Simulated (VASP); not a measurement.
# GaN: single point with LDA

GaN:

```
Ga N
1.0
     3.21862    0.00000    0.00000
    -1.60931    2.78741    0.00000
     0.00000    0.00000    5.24353
Ga N
2 2
Direct
  0.66866 0.33121 0.49866
  0.33121 0.66866 0.99866
  0.66522 0.33490 0.87634
  0.33490 0.66522 0.37634
```

| Item | Value |
| --- | --- |
| Program | VASP 6.6.1 |
| Task | single point |
| Functional | LDA |
| Potentials or basis | VASP PAW LDA potentials, release 64 (Ga_d, N) |
| Cutoff | 600 eV |
| k mesh | 10 × 10 × 5 |
| Occupations | fermi-dirac, width 0.01 eV |
| Spin | no spin polarisation |

```
Pressure               : -10.2 GPa
Largest force          : 0.083 eV/Å
Band gap on the k mesh : 1.73 eV
```

Forces in eV/Å, atoms in the order of the input:
```
Ga  -0.053  0.036  0.053
Ga   0.058 -0.028  0.053
N    0.000 -0.005 -0.053
N   -0.005 -0.003 -0.053
```

Stress tensor (GPa, compression positive):
```
-10.16   0.04   0.01
  0.04 -10.11   0.01
  0.01   0.01 -10.36
```

Levels at points of the mesh, in eV from the valence-band top:
```csv
k point,band 14,band 15,band 16,band 17,band 18,band 19,band 20,band 21,band 22,band 23
"(0.00, 0.00, 0.00)",-1.02,-1.00,-0.03,-0.02,0.00,1.73,3.95,8.86,9.50,9.58
"(0.50, 0.00, 0.00)",-5.25,-4.11,-2.67,-2.14,-0.99,4.82,5.29,5.80,8.20,9.99
"(0.50, 0.50, 0.00)",-5.27,-4.11,-2.68,-2.15,-1.00,4.79,5.29,5.91,8.22,9.92
```

Wall time 4 min on 1 thread of Intel Xeon 8259CL (shared host), peak memory 0.29 GiB.

Caveat: the cell stands under tension.
